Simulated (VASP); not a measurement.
# GaN (R3m) in VASP: further runs

Runs on GaN. Level: r2SCAN. Tasks: single point.

Program: VASP 6.6.1. These are calculated values, not measurements. Logs are shortened: lines on timing, memory, paths and dates and some standing lists are left out, and cuts for length are marked.

**1. The cell of the first run**

Symmetry: R3m, No. 160, trigonal system. The conventional cell has a = 3.258 Å, b = 3.258 Å, c = 7.423 Å, α = 90.00°, β = 90.00°, γ = 120.00°. Within 2.5 Å of Ga (site symmetry 3m) lie 4 N at 1.86 to 1.98 Å. N (site symmetry 3m) has 4 Ga at 1.86 to 1.98 Å within 2.5 Å.

**2. Single point, r2SCAN**

POSCAR

```
GaN
1.0
   -0.1075201123      2.1964822948      2.1964822948
    2.1964822948     -0.1075201123      2.1964822948
    2.1964822948      2.1964822948     -0.1075201123
Ga N
1 1
Direct
    0.0000000000      0.0000000000      0.0000000000
    0.7500000000      0.7500000000      0.7500000000
```

INCAR.step1

```
ALGO = Normal ; EDIFF = 1E-4
ENCUT = 520 ; GGA = PE
ISMEAR = 0 ; LASPH = True
LCHARG = False ; LREAL = False
LWAVE = True ; NBANDS = 16
NELM = 80 ; PREC = Accurate
SIGMA = 0.05
```

INCAR.step2

```
ALGO = Normal ; EDIFF = 1E-6
ENCUT = 520 ; ISIF = 2
ISMEAR = 0 ; ISTART = 1
LASPH = True ; LCHARG = False
LMIXTAU = True ; LREAL = False
LWAVE = False ; METAGGA = R2SCAN
NBANDS = 16 ; NELM = 80
PREC = Accurate ; SIGMA = 0.05
```

KPOINTS

```
k-points
0
Gamma
  12 12 12
```

Potentials or basis: VASP PAW PBE potentials, release 64 (Ga_d, N).

Run with:

```
cat potpaw_PBE.64/Ga_d/POTCAR potpaw_PBE.64/N/POTCAR > POTCAR
cp INCAR.step1 INCAR
mpirun -np 1 vasp_std > vasp.out
cp INCAR.step2 INCAR
mpirun -np 1 vasp_std > vasp.out
```

OUTCAR:

```text
EDIFF = 1E-6
   ENCUT = 520
   ISIF = 2
   ISMEAR = 0
   ISTART = 1
   LASPH = True
   LREAL = False
   METAGGA = R2SCAN
   NELM = 80
   PREC = Accurate

 ion  position               nearest neighbor table
   1  0.000  0.000  0.000-   2 1.86   2 1.98   2 1.98   2 1.98
   2  0.750  0.750  0.750-   1 1.86   1 1.98   1 1.98   1 1.98

  LATTYP: Found a trigonal (rhomboedric) cell.
 ALAT       =     3.1081553239
 COS(alpha) =     0.4505091948

  Lattice vectors:

 A1 = (  -0.1075201123,   2.1964822948,   2.1964822948)
 A2 = (   2.1964822948,  -0.1075201123,   2.1964822948)
 A3 = (   2.1964822948,   2.1964822948,  -0.1075201123)

Analysis of symmetry for initial positions (statically):
=====================================================================
 Subroutine PRICEL returns:
 Original cell was already a primitive cell.

 Routine SETGRP: Setting up the symmetry group for a
 trigonal (rhombohedral) supercell.

 Subroutine GETGRP returns: Found  6 space group operations
 (whereof  6 operations were pure point group operations)
 out of a pool of 12 trial point group operations.

The static configuration has the point symmetry C_3v.

Analysis of symmetry for dynamics (positions and initial velocities):
=====================================================================
 Subroutine PRICEL returns:
 Original cell was already a primitive cell.

 Routine SETGRP: Setting up the symmetry group for a
 trigonal (rhombohedral) supercell.

 Subroutine GETGRP returns: Found  6 space group operations
 (whereof  6 operations were pure point group operations)
 out of a pool of 12 trial point group operations.

The dynamic configuration has the point symmetry C_3v.

 Subroutine INISYM returns: Found  6 space group operations
 (whereof  6 operations are pure point group operations),
 and found     1 'primitive' translations

----------------------------------------------------------------------------------------

                                     Primitive cell

  volume of cell :      22.7490

  direct lattice vectors                    reciprocal lattice vectors
    -0.107520112  2.196482295  2.196482295    -0.211568875  0.222458449  0.222458449
     2.196482295 -0.107520112  2.196482295     0.222458449 -0.211568875  0.222458449
     2.196482295  2.196482295 -0.107520112     0.222458449  0.222458449 -0.211568875

  length of vectors
     3.108155324  3.108155324  3.108155324     0.379126512  0.379126512  0.379126512

  position of ions in fractional coordinates (direct lattice)
     0.000000000  0.000000000  0.000000000
     0.750000000  0.750000000  0.750000000

  ion indices of the primitive-cell ions
   primitive index   ion index
                 1           1
                 2           2

----------------------------------------------------------------------------------------

 KPOINTS: k-points

Automatic generation of k-mesh.
 Grid dimensions read from file:
 generate k-points for:   12   12   12

 Generating k-lattice:

  Cartesian coordinates                     Fractional coordinates (reciprocal lattice)
    -0.017630740  0.018538204  0.018538204     0.083333333  0.000000000  0.000000000
     0.018538204 -0.017630740  0.018538204     0.000000000  0.083333333  0.000000000
     0.018538204  0.018538204 -0.017630740     0.000000000  0.000000000  0.083333333

  Length of vectors
     0.031593876  0.031593876  0.031593876

  Shift w.r.t. Gamma in fractional coordinates (k-lattice)
     0.000000000  0.000000000  0.000000000

 Subroutine IBZKPT returns following result:
 ===========================================

 Found    189 irreducible k-points:

 Following reciprocal coordinates:
            Coordinates               Weight
  0.000000  0.000000  0.000000      1.000000
  0.083333  0.000000  0.000000      6.000000
  0.166667  0.000000  0.000000      6.000000
  0.250000  0.000000  0.000000      6.000000
  0.333333  0.000000  0.000000      6.000000
  0.416667 -0.000000 -0.000000      6.000000
[... 16 lines left out ...]
  0.500000  0.166667 -0.000000     12.000000
 -0.416667  0.166667  0.000000     12.000000
 [... further k-points ...]
   k-points           NKPTS =    189   k-points in BZ     NKDIM =    189   number of bands    NBANDS=     16
   number of dos      NEDOS =    301   number of ions     NIONS =      2
   total plane-waves  NPLWV =  13824
   dimension x,y,z NGX =    24 NGY =   24 NGZ =   24
   dimension x,y,z NGXF=    48 NGYF=   48 NGZF=   48
   ions per type =               1   1
   NGX,Y,Z   is equivalent  to a cutoff of  12.84, 12.84, 12.84 a.u.
   NGXF,Y,Z  is equivalent  to a cutoff of  25.67, 25.67, 25.67 a.u.
 SYSTEM =  unknown system
   PREC   = accura    normal or accurate (medium, high low for compatibility)
   ISTART =      1    job   : 0-new  1-cont  2-samecut
   ICHARG =      0    charge: 1-file 2-atom 10-const
   ISPIN  =      1    spin polarized calculation?
   LNONCOLLINEAR =      F non collinear calculations
   LSORBIT =      F    spin-orbit coupling
   LASPH  =      T    aspherical Exc in radial PAW
   ENCUT  =  520.0 eV  38.22 Ry    6.18 a.u.   5.78  5.78  5.78*2*pi/ulx,y,z
   NELM   =     80;   NELMIN=  2; NELMDL=  0     # of ELM steps
   EDIFF  = 0.1E-05   stopping-criterion for ELM
   LREAL  =      F    real-space projection
   EDIFFG = 0.1E-04   stopping-criterion for IOM
   NSW    =      0    number of steps for IOM
   IBRION =     -1    ionic relax: 0-MD 1-quasi-New 2-CG
   NFREE  =      0    steps in history (QN), initial steepest desc. (CG)
   ISIF   =      2    stress and relaxation
   ISYM   =      2    0-nonsym 1-usesym 2-fastsym
   POTIM  = 0.5000    time-step for ionic-motion
   TEBEG  =    0.0;   TEEND  =   0.0 temperature during run
   PSTRESS=    0.0 pullay stress
   NELECT =      18.0000    total number of electrons
   NUPDOWN=      -1.0000    fix difference up-down
   EMIN   =  10.00;   EMAX   =-10.00  energy-range for DOS
   EFERMI =   0.00;   METHOD = LEGACY
   ISMEAR =     0;   SIGMA  =   0.05  broadening in eV -4-tet -1-fermi 0-gaus
   EFERMI_NEDOS =   21; number of points for ismear=-14 and -15
   IALGO  =     38    algorithm
   IMIX   =      4    mixing-type and parameters
     AMIX     =   0.40;   BMIX     =  1.00
     AMIX_MAG =   1.60;   BMIX_MAG =  1.00
  volume/ion in A,a.u.               =      11.37        76.76
  Fermi-wavevector in a.u.,A,eV,Ry     =   1.514183  2.861391 31.194768  2.292751
  Thomas-Fermi vector in A             =   2.623875
   LORBIT       =      0    0 simple, 1 ext, 2 COOP (PROOUT), +10 PAW based schemes
   METAGGA = R2SCAN    functional components
   LHFCALC =     F    Hartree Fock is set to
   AEXX    =    0.0000 exact exchange contribution
   IVDW    =     0    specifies the selected vdW correction
   LEPSILON=     F    determine dielectric tensor
   LRPA    =     F    only Hartree local field effects (RPA)
 non-spin polarized calculation
 Gauss-broadening in eV      SIGMA  =   0.05
  energy-cutoff  :      520.00
  volume of cell :       22.75
 maximum number of plane-waves:       622
   NGX = 11   NGY = 11   NGZ = 11

 number of electron      17.9999992 magnetization

 Free energy of the ion-electron system (eV)
  ---------------------------------------------------
  ext. energy  EPLUGINS =         0.00000000
  ---------------------------------------------------
  free energy    TOTEN  =       -21.79086212 eV

  energy without entropy =      -21.79086212  energy(sigma->0) =      -21.79086212

 E-fermi :   5.4336     XC(G=0): -12.6668

 val. band max:        5.2390877445   @ k =   0.0000   0.0000   0.0000
 cond. band min:       7.1286499050   @ k =   0.0000   0.0000   0.0000
 fundamental gap:      1.8895621605
 Fermi energy:         5.4335510201

 k-point     1 :       0.0000    0.0000    0.0000
  band No.  band energies     occupation
      1     -11.7350      2.00000
      2      -8.7659      2.00000
      3      -8.7659      2.00000
      4      -8.7639      2.00000
      5      -8.4059      2.00000
      6      -8.4059      2.00000
[... 8 lines left out ...]
     15      24.5624      0.00000
     16      24.5624      0.00000

 k-point     2 :       0.0833    0.0000    0.0000
  band No.  band energies     occupation
      1     -11.6607      2.00000
      2      -8.7613      2.00000
      3      -8.7580      2.00000
      4      -8.7305      2.00000
      5      -8.4071      2.00000
      6      -8.4055      2.00000
[... 8 lines left out ...]
     15      23.5370      0.00000
     16      24.2678      0.00000

 k-point     3 :       0.1667    0.0000    0.0000
  band No.  band energies     occupation
      1     -11.4597      2.00000
      2      -8.7379      2.00000
      3      -8.7360      2.00000
      4      -8.6290      2.00000
      5      -8.4087      2.00000
      6      -8.4017      2.00000
[... 8 lines left out ...]
     15      22.8692      0.00000
     16      23.4907      0.00000

 k-point     4 :       0.2500    0.0000    0.0000
  band No.  band energies     occupation
      1     -11.1969      2.00000
      2      -8.7153      2.00000
      3      -8.7047      2.00000
      4      -8.4319      2.00000
      5      -8.4056      2.00000
      6      -8.3674      2.00000
[... 8 lines left out ...]
     15      22.2370      0.00000
     16      23.6123      0.00000
[... 324 lines left out ...]
 k-point    22 :       0.4167    0.1667   -0.0000
  band No.  band energies     occupation
      1     -10.7797      2.00000
      2      -8.6595      2.00000
      3      -8.6208      2.00000
      4      -8.4653      2.00000
      5      -8.3572      2.00000
      6      -7.6565      2.00000
[... 8 lines left out ...]
     15      25.2703      0.00000
     16      26.9272      0.00000

 k-point    23 :       0.5000    0.1667   -0.0000
  band No.  band energies     occupation
      1     -10.6995      2.00000
      2      -8.6621      2.00000
      3      -8.6175      2.00000
      4      -8.4359      2.00000
      5      -8.3577      2.00000
      6      -7.2604      2.00000
[... 8 lines left out ...]
     15      25.3400      0.00000
     16      26.8884      0.00000

 k-point    24 :      -0.4167    0.1667    0.0000
  band No.  band energies     occupation
      1     -10.6955      2.00000
      2      -8.6657      2.00000
      3      -8.6230      2.00000
      4      -8.4164      2.00000
      5      -8.3734      2.00000
      6      -7.2008      2.00000
[... 8 lines left out ...]
     15      25.0311      0.00000
     16      25.9074      0.00000

 [... further k-points ...]
[... 5 lines left out ...]
  --------------------------------------------------------------------------------------
  -------------------------------------------------------------------------------------
  Total        0.3992919      0.3992919      0.3992919      1.4933618      1.4933618      1.4933618
  in kB       28.1215566     28.1215566     28.1215566    105.1753330    105.1753330    105.1753330
  external PRESSURE =      28.1215566 kB  Pullay stress =       0.0000000 kB

 VOLUME and BASIS-vectors are now :
 -----------------------------------------------------------------------------
  energy-cutoff  :      520.00
  volume of cell :       22.75
      direct lattice vectors                 reciprocal lattice vectors
    -0.107520112  2.196482295  2.196482295    -0.211568875  0.222458449  0.222458449
     2.196482295 -0.107520112  2.196482295     0.222458449 -0.211568875  0.222458449
     2.196482295  2.196482295 -0.107520112     0.222458449  0.222458449 -0.211568875

 POSITION                                       TOTAL-FORCE (eV/Angst)
 -----------------------------------------------------------------------------------
      0.00000      0.00000      0.00000         0.579503      0.579503      0.579503
      3.21408      3.21408      3.21408        -0.579503     -0.579503     -0.579503
 -----------------------------------------------------------------------------------
    total drift:                               -0.014637     -0.014637     -0.014637

  FREE ENERGIE OF THE ION-ELECTRON SYSTEM (eV)
  ---------------------------------------------------
  free  energy   TOTEN  =       -21.7908621238 eV

  energy  without entropy=      -21.7908621238  energy(sigma->0) =      -21.79086212
```

Wall time 1.7 min (1 thread of Intel Xeon 6975P-C, shared host); peak memory 0.2 GiB.

Results:

```yaml
Free_energy: -21.7909 eV
Pressure: 2.8 GPa
Largest_force: 1.004 eV/Å
Band_gap_on_the_k_mesh: 1.89 eV, direct
```

Forces in eV/Å, atoms in the order of the input:
```
Ga   0.580  0.580  0.580
N   -0.580 -0.580 -0.580
```

Caveat: the PAW data sets were made with another functional, which shifts forces and pressure a little.

(Part 1 of 2 ends here.)
